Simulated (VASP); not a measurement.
# NbH2 (Fm-3m) in VASP: relaxation of volume and atoms at fixed shape with PBEsol

Aim: the relaxation of volume and atoms at fixed shape of NbH2 with PBEsol.

Everything below comes from runs of VASP 6.6.1. Logs are shortened: lines on timing, memory, paths and dates and some standing lists are left out, and cuts for length are marked.

## (1) The cell of the first run

It takes space group Fm-3m (No. 225, cubic). Conventional cell: a = 4.563 Å, b = 4.563 Å, c = 4.563 Å, α = 90.00°, β = 90.00°, γ = 90.00°. Within 2.6 Å of Nb (site symmetry m-3m) lie 8 H at 1.98 Å. H (site symmetry -43m) has 4 Nb at 1.98 Å and 6 H at 2.28 Å within 2.6 Å.

## (2) Relaxation of volume and atoms at fixed shape, PBEsol

INCAR

```
SYSTEM = NbH2
PREC = Accurate
ENCUT = 500
EDIFF = 1E-7
ISMEAR = -1
SIGMA = 0.02
LREAL = .False.
LASPH = .True.
NELM = 120
ALGO = Normal
ISIF = 8
LWAVE = .False.
LCHARG = .False.
GGA = PS
IBRION = 2
NSW = 60
EDIFFG = -0.02
GGA_COMPAT = .False.
NELMIN = 4
```

KPOINTS

```
Automatic mesh
0
Gamma
  8 8 8
  0 0 0
```

POSCAR

```
NbH2
1.0
    0.0000000000      2.2815000000      2.2815000000
    2.2815000000      0.0000000000      2.2815000000
    2.2815000000      2.2815000000      0.0000000000
Nb H
1 2
Direct
    0.0000000000      0.0000000000      0.0000000000
    0.2500000000      0.2500000000      0.2500000000
    0.7500000000      0.7500000000      0.7500000000
```

Potentials or basis: VASP PAW PBE potentials, release 64 (Nb_sv, H).

The run is started by

```bash
$ cat potpaw_PBE.64/Nb_sv/POTCAR potpaw_PBE.64/H/POTCAR > POTCAR
$ mpirun -np 1 vasp_std > vasp.out
```

OUTCAR:

```text
SYSTEM = NbH2
   PREC = Accurate
   ENCUT = 500
   EDIFF = 1E-7
   ISMEAR = -1
   LREAL = .False.
   LASPH = .True.
   NELM = 120
   ISIF = 8
   GGA = PS
   IBRION = 2
   NSW = 60
   EDIFFG = -0.02
   NELMIN = 4

 ion  position               nearest neighbor table
   1  0.000  0.000  0.000-
   2  0.250  0.250  0.250-
   3  0.750  0.750  0.750-

  LATTYP: Found a face centered cubic cell.
 ALAT       =     4.5630000000

  Lattice vectors:

 A1 = (   0.0000000000,   2.2815000000,   2.2815000000)
 A2 = (   2.2815000000,   0.0000000000,   2.2815000000)
 A3 = (   2.2815000000,   2.2815000000,   0.0000000000)

Analysis of symmetry for initial positions (statically):
=====================================================================
 Subroutine PRICEL returns:
 Original cell was already a primitive cell.

 Routine SETGRP: Setting up the symmetry group for a
 face centered cubic supercell.

 Subroutine GETGRP returns: Found 48 space group operations
 (whereof 48 operations were pure point group operations)
 out of a pool of 48 trial point group operations.

The static configuration has the point symmetry O_h .

Analysis of symmetry for dynamics (positions and initial velocities):
=====================================================================
 Subroutine PRICEL returns:
 Original cell was already a primitive cell.

 Routine SETGRP: Setting up the symmetry group for a
 face centered cubic supercell.

 Subroutine GETGRP returns: Found 48 space group operations
 (whereof 48 operations were pure point group operations)
 out of a pool of 48 trial point group operations.

The dynamic configuration has the point symmetry O_h .

 Subroutine INISYM returns: Found 48 space group operations
 (whereof 48 operations are pure point group operations),
 and found     1 'primitive' translations

----------------------------------------------------------------------------------------

                                     Primitive cell

  volume of cell :      23.7515

  direct lattice vectors                    reciprocal lattice vectors
     0.000000000  2.281500000  2.281500000    -0.219154065  0.219154065  0.219154065
     2.281500000  0.000000000  2.281500000     0.219154065 -0.219154065  0.219154065
     2.281500000  2.281500000  0.000000000     0.219154065  0.219154065 -0.219154065

  length of vectors
     3.226528243  3.226528243  3.226528243     0.379585976  0.379585976  0.379585976

  position of ions in fractional coordinates (direct lattice)
     0.000000000  0.000000000  0.000000000
     0.250000000  0.250000000  0.250000000
     0.750000000  0.750000000  0.750000000

[... 66 lines left out ...]
   NGXF,Y,Z  is equivalent  to a cutoff of  24.73, 24.73, 24.73 a.u.
 SYSTEM =  NbH2
   PREC   = accura    normal or accurate (medium, high low for compatibility)
   ISTART =      0    job   : 0-new  1-cont  2-samecut
   ICHARG =      2    charge: 1-file 2-atom 10-const
   ISPIN  =      1    spin polarized calculation?
   LNONCOLLINEAR =      F non collinear calculations
   LSORBIT =      F    spin-orbit coupling
   LASPH  =      T    aspherical Exc in radial PAW
   ENCUT  =  500.0 eV  36.75 Ry    6.06 a.u.   5.88  5.88  5.88*2*pi/ulx,y,z
   NELM   =    120;   NELMIN=  4; NELMDL= -5     # of ELM steps
   EDIFF  = 0.1E-06   stopping-criterion for ELM
   LREAL  =      F    real-space projection
   EDIFFG = -.2E-01   stopping-criterion for IOM
   NSW    =     60    number of steps for IOM
   IBRION =      2    ionic relax: 0-MD 1-quasi-New 2-CG
   NFREE  =      1    steps in history (QN), initial steepest desc. (CG)
   ISIF   =      8    stress and relaxation
   ISYM   =      2    0-nonsym 1-usesym 2-fastsym
   POTIM  = 0.5000    time-step for ionic-motion
   TEBEG  =    0.0;   TEEND  =   0.0 temperature during run
   PSTRESS=    0.0 pullay stress
   NELECT =      15.0000    total number of electrons
   NUPDOWN=      -1.0000    fix difference up-down
   EMIN   =  10.00;   EMAX   =-10.00  energy-range for DOS
   EFERMI =   0.00;   METHOD = LEGACY
   ISMEAR =    -1;   SIGMA  =   0.02  broadening in eV -4-tet -1-fermi 0-gaus
   EFERMI_NEDOS =   21; number of points for ismear=-14 and -15
   IALGO  =     38    algorithm
   IMIX   =      4    mixing-type and parameters
     AMIX     =   0.40;   BMIX     =  1.00
     AMIX_MAG =   1.60;   BMIX_MAG =  1.00
  volume/ion in A,a.u.               =       7.92        53.43
  Fermi-wavevector in a.u.,A,eV,Ry     =   1.404564  2.654241 26.841563  1.972799
  Thomas-Fermi vector in A             =   2.527113
   LORBIT       =      0    0 simple, 1 ext, 2 COOP (PROOUT), +10 PAW based schemes
   GGA     = PS    functional components
   LHFCALC =     F    Hartree Fock is set to
   AEXX    =    0.0000 exact exchange contribution
   IVDW    =     0    specifies the selected vdW correction
   LEPSILON=     F    determine dielectric tensor
   LRPA    =     F    only Hartree local field effects (RPA)
 conjugate gradient relaxation of ions
 non-spin polarized calculation
  energy-cutoff  :      500.00
  volume of cell :       23.75
 maximum number of plane-waves:       620
   NGX = 11   NGY = 11   NGZ = 11

--------------------------------------- Ionic step        1  -------------------------------------------

 number of electron      15.0000000 magnetization

 Free energy of the ion-electron system (eV)
  ---------------------------------------------------
  ext. energy  EPLUGINS =         0.00000000
  ---------------------------------------------------
  free energy    TOTEN  =       -18.47276458 eV

  energy without entropy =      -18.47039512  energy(sigma->0) =      -18.47157985

 E-fermi :   9.9019     XC(G=0): -12.1636

 val. band max:        9.8832881666   @ k =   0.2500   0.2500   0.0000
 cond. band min:       9.9379222030   @ k =  -0.3750   0.2500   0.0000
 fundamental gap:      0.0546340364
 Fermi energy:         9.9018593043

 k-point     1 :       0.0000    0.0000    0.0000
  band No.  band energies     occupation
      1     -45.4770      2.00000
      2     -21.2723      2.00000
      3     -21.2723      2.00000
      4     -21.2723      2.00000
      5      -0.8371      2.00000
      6       8.4765      2.00000
      7       8.4765      2.00000
      8       8.4765      2.00000
      9       8.7789      2.00000
     10      11.1050      0.00000
     11      11.1050      0.00000
[... 395 lines left out ...]
--------------------------------------- Ionic step        3  -------------------------------------------

 number of electron      14.9999998 magnetization

 Free energy of the ion-electron system (eV)
  ---------------------------------------------------
  ext. energy  EPLUGINS =         0.00000000
  ---------------------------------------------------
  free energy    TOTEN  =       -18.48609792 eV

  energy without entropy =      -18.48364952  energy(sigma->0) =      -18.48487372

 E-fermi :  10.3010     XC(G=0): -12.3176

 val. band max:       10.2861406332   @ k =   0.2500   0.2500   0.0000
 cond. band min:      10.3336071608   @ k =  -0.3750   0.2500   0.0000
 fundamental gap:      0.0474665276
 Fermi energy:        10.3009920654

 k-point     1 :       0.0000    0.0000    0.0000
  band No.  band energies     occupation
      1     -45.0449      2.00000
      2     -20.8145      2.00000
      3     -20.8145      2.00000
      4     -20.8145      2.00000
      5      -0.6159      2.00000
      6       8.8191      2.00000
      7       8.8191      2.00000
      8       8.8191      2.00000
      9       9.1258      2.00000
     10      11.5587      0.00000
     11      11.5587      0.00000
[... 352 lines left out ...]
  FREE ENERGIE OF THE ION-ELECTRON SYSTEM (eV)
  ---------------------------------------------------
  free  energy   TOTEN  =       -18.4860979190 eV

  energy  without entropy=      -18.4836495212  energy(sigma->0) =      -18.48487372

 reached required accuracy - stopping structural energy minimisation
```

OSZICAR:

```text
N       E                     dE             d eps       ncg     rms          rms(c)
DAV:   1     0.121426896468E+03    0.12143E+03   -0.80735E+03   638   0.130E+03
DAV:   2    -0.132828923511E+02   -0.13471E+03   -0.12943E+03   692   0.459E+02
DAV:   3    -0.194491935776E+02   -0.61663E+01   -0.57572E+01   990   0.788E+01
DAV:   4    -0.198640557657E+02   -0.41486E+00   -0.39977E+00   871   0.179E+01
[... 28 lines left out ...]
DAV:   6    -0.184860982859E+02   -0.20154E-04   -0.30977E-05  1077   0.743E-02    0.767E-03
DAV:   7    -0.184860975993E+02    0.68654E-06   -0.45217E-06  1025   0.193E-02    0.141E-03
DAV:   8    -0.184860977519E+02   -0.15261E-06   -0.10187E-07   519   0.447E-03    0.726E-04
DAV:   9    -0.184860979058E+02   -0.15389E-06   -0.44297E-08   448   0.202E-03    0.481E-04
DAV:  10    -0.184860979190E+02   -0.13226E-07   -0.21019E-08   394   0.199E-03
   3 F= -.18486098E+02 E0= -.18484874E+02  d E =-.133333E-01
```

Wall time 50 s (1 thread of Intel Xeon 8481C, shared host); peak memory 0.14 GiB.

What came out:

```yaml
Free_energy: -18.4861 eV
Relaxed_volume: 7.67 Å³/atom
Relaxed_cell: a = 3.193 Å, b = 3.193 Å, c = 3.193 Å, α = 60.00°, β = 60.00°, γ = 60.00°
Space_group_after_relaxing_to_0.1_Å: Fm-3m (No. 225)
Energy_gained_by_relaxing: 4.4 meV/atom
Ionic_steps: 3
Pressure_after_relaxing: 0.0 GPa
Band_gap_on_the_k_mesh: zero (an odd number of electrons rules out a gap without spin polarisation)
```

The path:
| step | energy change (eV) | largest force (eV/Å) | pressure (GPa) | volume (Å³) |
| --- | --- | --- | --- | --- |
| 1 | 0.0000 | 0.0000 | -5.69 | 23.75 |
| 2 | -0.0120 | 0.0000 | 1.91 | 22.80 |
| 3 | -0.0133 | 0.0000 | 0.01 | 23.02 |

Final structure:
```
Nb H
1.0
     0.00000    2.25781    2.25781
     2.25781    0.00000    2.25781
     2.25781    2.25781    0.00000
Nb H
1 2
Cartesian
  0.0000 0.0000 0.0000
  1.1289 1.1289 1.1289
  3.3867 3.3867 3.3867
```

Caveat: the PAW data sets were made with another functional, which shifts forces and pressure a little; an odd number of electrons without spin polarisation forces a metal; a magnetic or distorted state may lie lower.

The gap in the log of VASP goes by the Fermi energy; the results here count the filled bands.